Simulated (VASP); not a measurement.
Here is a VASP 6.6.1 calculation.

File INCAR:

```
PREC = Accurate
ENCUT = 520
EDIFF = 1E-7
ISMEAR = 0
SIGMA = 0.2
LREAL = F
LASPH = T
NELM = 100
ALGO = Normal
ISIF = 2
LWAVE = F
LCHARG = F
GGA = PE
NBANDS = 73
```

The input KPOINTS:

```
regular mesh
0
Gamma
  3 3 3
```

Contents of POSCAR:

```
Zr4Si3
1.0
   -4.0587953361      4.0587953361      4.0587953361
    4.0587953361     -4.0587953361      4.0587953361
    4.0587953361      4.0587953361     -4.0587953361
Zr Si
8 6
Direct
    0.5000000000      0.0000000000      0.8639531944
    0.0000000000      0.3639531944      0.5000000000
    0.8639531944      0.5000000000      0.0000000000
    0.5000000000      0.0000000000      0.3639531944
    0.1360468056      0.1360468056      0.1360468056
    0.0000000000      0.8639531944      0.5000000000
    0.3639531944      0.5000000000      0.0000000000
    0.6360468056      0.6360468056      0.6360468056
    0.6250000000      0.3750000000      0.2500000000
    0.1250000000      0.7500000000      0.8750000000
    0.7500000000      0.8750000000      0.1250000000
    0.8750000000      0.1250000000      0.7500000000
    0.3750000000      0.2500000000      0.6250000000
    0.2500000000      0.6250000000      0.3750000000
```

Potentials or basis: VASP PAW PBE potentials, release 64 (Zr_sv, Si).

Command:

```sh
$ cat potpaw_PBE.64/Zr_sv/POTCAR potpaw_PBE.64/Si/POTCAR > POTCAR
$ mpirun -np 1 vasp_std > vasp.out
```

(1) Estimate the band gap on the k mesh.

(2) Predict the pressure.

## Answers

(1) zero (bands 60 and 61 overlap by 1.05 eV).

(2) 0.4 GPa.

Caveat: the k points lie up to 0.36 Å⁻¹ apart, too coarse for converged energies and pressures of a metal.

Time and hardware: the PBE single point behind this (14 atoms in its input) took 73 s (wall time) on one MPI rank of Intel Xeon 6975P-C (Granite Rapids). The host was shared with other jobs.
